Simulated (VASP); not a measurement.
# Sn (C2/c) in VASP: electric field gradients with LDA

Aim: the electric field gradients of Sn with LDA.

Everything below comes from runs of VASP 6.6.1. Logs are shortened: lines on timing, memory, paths and dates and some standing lists are left out, and cuts for length are marked.

## 1. The cell of the first run

The structure is monoclinic, space group C2/c (No. 15). Conventional cell: a = 3.182 Å, b = 8.371 Å, c = 4.299 Å, α = 90.00°, β = 109.25°, γ = 90.00°. Sn (site symmetry 2) has 10 Sn at 3.00 to 3.82 Å within 4.0 Å.

## 2. Electric field gradients, LDA (equal xy, yz and zx shear strains of -3 %)

Contents of INCAR:

```
PREC = Accurate
ENCUT = 520
EDIFF = 1E-8
ISMEAR = -1
SIGMA = 0.05
LREAL = False
LASPH = True
NELM = 60
ALGO = Normal
ISIF = 2
LWAVE = False
LCHARG = False
GGA = CA
LEFG = True
NBANDS = 21
KPAR = 2
```

Contents of KPOINTS:

```
Automatic mesh
0
Gamma
  15 15 15
```

Contents of POSCAR:

```
Sn
1.0
   -2.9834475000      2.9357280000      1.5906500000
    2.9357280000     -2.9834475000      1.5906500000
    2.8959720000      2.8959720000     -1.6781255000
Sn
2
Direct
    0.0000000000      0.0000000000      0.0000000000
    0.7500000000      0.2500000000      0.5000000000
```

Potentials or basis: VASP PAW LDA potentials, release 64 (Sn_d).

The run is started by

```sh
$ cat potpaw_LDA.64/Sn_d/POTCAR > POTCAR
$ mpirun -np 2 vasp_std > vasp.out
```

OUTCAR:

```text
PREC = Accurate
   ENCUT = 520
   EDIFF = 1E-8
   ISMEAR = -1
   LREAL = False
   LASPH = True
   NELM = 60
   ISIF = 2
   GGA = CA

 ion  position               nearest neighbor table
   1  0.000  0.000  0.000-   2 3.00   2 3.00   2 3.05   2 3.05   2 3.71   2 3.71
   2  0.750  0.250  0.500-   1 3.00   1 3.00   1 3.05   1 3.05   1 3.71   1 3.71

  Warning from LATTYP: Got some problem with cell dimensions!
  Tried to take original basis but could not verify dimensions!
  LATTYP: Found a base centered monoclinic cell.
 ALAT       =     3.1820157120
 B/A-ratio  =     2.6307155677
 C/A-ratio  =     1.3511479990
 COS(beta)  =    -0.3296777602

  Lattice vectors:

 A1 = (   2.9834475000,  -2.9357280000,  -1.5906500000)
 A2 = (  -2.9357280000,   2.9834475000,  -1.5906500000)
 A3 = (   2.8482525000,   2.8482525000,   1.5031745000)

Analysis of symmetry for initial positions (statically):
=====================================================================
 Subroutine PRICEL returns:
 Original cell was already a primitive cell.

 Routine SETGRP: Setting up the symmetry group for a
 base centered monoclinic supercell.

 Subroutine GETGRP returns: Found  4 space group operations
 (whereof  2 operations were pure point group operations)
 out of a pool of  4 trial point group operations.

The static configuration has the point symmetry C_2 .
 The point group associated with its full space group is C_2h.

Analysis of symmetry for dynamics (positions and initial velocities):
=====================================================================
 Subroutine PRICEL returns:
 Original cell was already a primitive cell.

 Routine SETGRP: Setting up the symmetry group for a
 base centered monoclinic supercell.

 Subroutine GETGRP returns: Found  4 space group operations
 (whereof  2 operations were pure point group operations)
 out of a pool of  4 trial point group operations.

The dynamic configuration has the point symmetry C_2 .
 The point group associated with its full space group is C_2h.

 Subroutine INISYM returns: Found  4 space group operations
 (whereof  2 operations are pure point group operations),
 and found     1 'primitive' translations

----------------------------------------------------------------------------------------

[... 121 lines left out ...]
   LEPSILON=     F    determine dielectric tensor
   LRPA    =     F    only Hartree local field effects (RPA)
 non-spin polarized calculation
  energy-cutoff  :      520.00
  volume of cell :       54.06
 maximum number of plane-waves:      1472
 NGX is ok and might be reduce to    36

 number of electron      27.9999998 magnetization

 Free energy of the ion-electron system (eV)
  ---------------------------------------------------
  ext. energy  EPLUGINS =         0.00000000
  ---------------------------------------------------
  free energy    TOTEN  =        -8.95915550 eV

  energy without entropy =       -8.95074656  energy(sigma->0) =       -8.95495103

 E-fermi :   7.7474     XC(G=0): -10.5658

 val. band max:        7.7435019957   @ k =   0.2000   0.0667   0.4667
 cond. band min:       7.7478051797   @ k =  -0.0667  -0.2000   0.2667
 fundamental gap:      0.0043031840
 Fermi energy:         7.7473911023

 k-point     1 :       0.0000    0.0000    0.0000
  band No.  band energies     occupation
      1     -13.8090      2.00000
      2     -13.7206      2.00000
      3     -13.6790      2.00000
      4     -13.6633      2.00000
      5     -13.5123      2.00000
      6     -13.5112      2.00000
[... 565 lines left out ...]
     20      14.7544      0.00000
     21      15.5567      0.00000

 [... further k-points ...]
[... 5 lines left out ...]
  --------------------------------------------------------------------------------------
  -------------------------------------------------------------------------------------
  Total       -0.4710828     -0.4710828     -0.7671265      0.2737147      0.2889597      0.2889597
  in kB      -13.9617223    -13.9617223    -22.7357221      8.1122224      8.5640481      8.5640482
  external PRESSURE =     -16.8863889 kB  Pullay stress =       0.0000000 kB

 VOLUME and BASIS-vectors are now :
 -----------------------------------------------------------------------------
  energy-cutoff  :      520.00
  volume of cell :       54.06
      direct lattice vectors                 reciprocal lattice vectors
    -2.983447500  2.935728000  1.590650000     0.007401556  0.176344005  0.317093090
     2.935728000 -2.983447500  1.590650000     0.176344005  0.007401556  0.317093090
     2.895972000  2.895972000 -1.678125500     0.174167472  0.174167472  0.005225024

 POSITION                                       TOTAL-FORCE (eV/Angst)
 -----------------------------------------------------------------------------------
      0.00000      0.00000      0.00000         0.061007     -0.061007      0.000000
     -0.05567      2.90392      0.75159        -0.061007      0.061007     -0.000000
 -----------------------------------------------------------------------------------
    total drift:                               -0.000000      0.000000     -0.000000

  FREE ENERGIE OF THE ION-ELECTRON SYSTEM (eV)
  ---------------------------------------------------
  free  energy   TOTEN  =        -8.9591554981 eV

  energy  without entropy=       -8.9507465637  energy(sigma->0) =       -8.95495103

 Electric field gradients (V/A^2)
---------------------------------------------------------------------
 ion       V_xx      V_yy      V_zz      V_xy      V_xz      V_yz
---------------------------------------------------------------------
   1     -22.240   -22.240    44.480    -0.903    -5.688    -5.688
   2     -22.240   -22.240    44.480    -0.903    -5.688    -5.688
---------------------------------------------------------------------

 Electric field gradients after diagonalization (V/A^2)
 (convention: |V_zz| > |V_xx| > |V_yy|)
----------------------------------------------------------------------
 ion       V_xx      V_yy      V_zz     asymmetry (V_yy - V_xx)/ V_zz
----------------------------------------------------------------------
   1     -24.087   -21.337    45.424       0.061
   2     -24.087   -21.337    45.424       0.061
----------------------------------------------------------------------

           NMR quadrupolar parameters

 Cq : quadrupolar parameter    Cq=e*Q*V_zz/h
 eta: asymmetry parameters     (V_yy - V_xx)/ V_zz
 Q  : nuclear electric quadrupole moment in mb (millibarn)
----------------------------------------------------------------------
 ion       Cq(MHz)       eta       Q (mb)
----------------------------------------------------------------------
   1       0.110       0.061       1.000
   2       0.110       0.061       1.000
----------------------------------------------------------------------
```

Wall time 4.9 min (2 MPI ranks of AMD EPYC 9R45 (Zen 5), shared host); peak memory 0.78 GiB.

What came out:

| Item | Value |
| --- | --- |
| Free energy | -8.9592 eV |
| Pressure | -1.7 GPa |
| Largest force | 0.086 eV/Å |
| Band gap on the k mesh | zero (bands 14 and 15 overlap by 4.38 eV) |
| Largest electric field gradient by atom | Sn +45.4 V/Å² |

Forces in eV/Å, atoms in the order of the input:
```
Sn   0.061 -0.061  0.000
Sn  -0.061  0.061  0.000
```

Electric field gradients, principal values (V/Å²):
| atom | least | middle | greatest (by size) |
| --- | --- | --- | --- |
| 1 Sn | -21.337 | -24.087 | 45.424 |
| 2 Sn | -21.337 | -24.087 | 45.424 |

Caveat: the cell differs from its parent crystal (equal xy, yz and zx shear strains of -3 %); without QUAD_EFG the Cq values of the log hold for a quadrupole moment of 1 mb, not for the nuclei; spin-orbit coupling is left out, which moves the levels of the heavy elements.
